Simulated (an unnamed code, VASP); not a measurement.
**Sc2SiF2: VASP beside the unnamed code**

```xyz
5
Lattice="-1.7263 1.7263 6.0446 1.7263 -1.7263 6.0446 1.7263 1.7263 -6.0446" Properties=species:S:1:pos:R:3 pbc="T T T"
Sc    0.0000    0.0000    4.4638
Sc    0.0000    0.0000    7.6254
Si    0.0000    0.0000    0.0000
F     0.0000    1.7263    3.0223
F     1.7263    0.0000    3.0223
```

Change from the starting cell: species swapped into the HoCo2B2 type (I4/mmm, No. 139).

Alike in both runs: functional PBE; k mesh 6 × 6 × 6; occupations gaussian, width 0.1 eV; no spin polarisation.

The unnamed code relaxed the structure, and its values are those at the end. VASP's run is a single point on that final structure, the one shown.

|  | VASP | unnamed code |
| --- | --- | --- |
| version | VASP 6.6.1 | unnamed code |
| potentials or method | VASP PAW PBE potentials, release 64 (Sc_sv, Si, F) | scalar-relativistic, plane waves, PAW |
| plane-wave cutoff (eV) | 600 | 420 |
| valence electrons in the cell | 40 | 40 |

```csv
,VASP,unnamed code,unnamed code less VASP
gap on the k mesh at the Fermi level (eV),none,none,-
pressure (GPa),0.3,0.1,-0.18
rms of the force components (eV/Å),0.016,0.003,-0.0123
```

A gap of «none» marks a metal or a gap that the smearing closes.

The k mesh is coarse, so the values compare programs but aren't converged.

Cost of the runs:

|  | VASP | unnamed code |
| --- | --- | --- |
| wall time | not given | 81 s |
| run on | 1 core | 1 thread |
| processor | Intel Xeon 6975P-C (Granite Rapids) | Intel Xeon at 2.5 GHz (Skylake/Cascade Lake) |
| launch command | `mpirun -np 1 vasp_std > vasp.out` | `dft run input.yaml --threads 1 --pin off --max-ram 2560MiB --backend cpu --events-out ev --progress --plain --runs-dir out` |

Each run was timed once on a shared host, so it is rough. The unnamed code's time covers its whole relaxation, of 11 steps. The unnamed code was a development build.
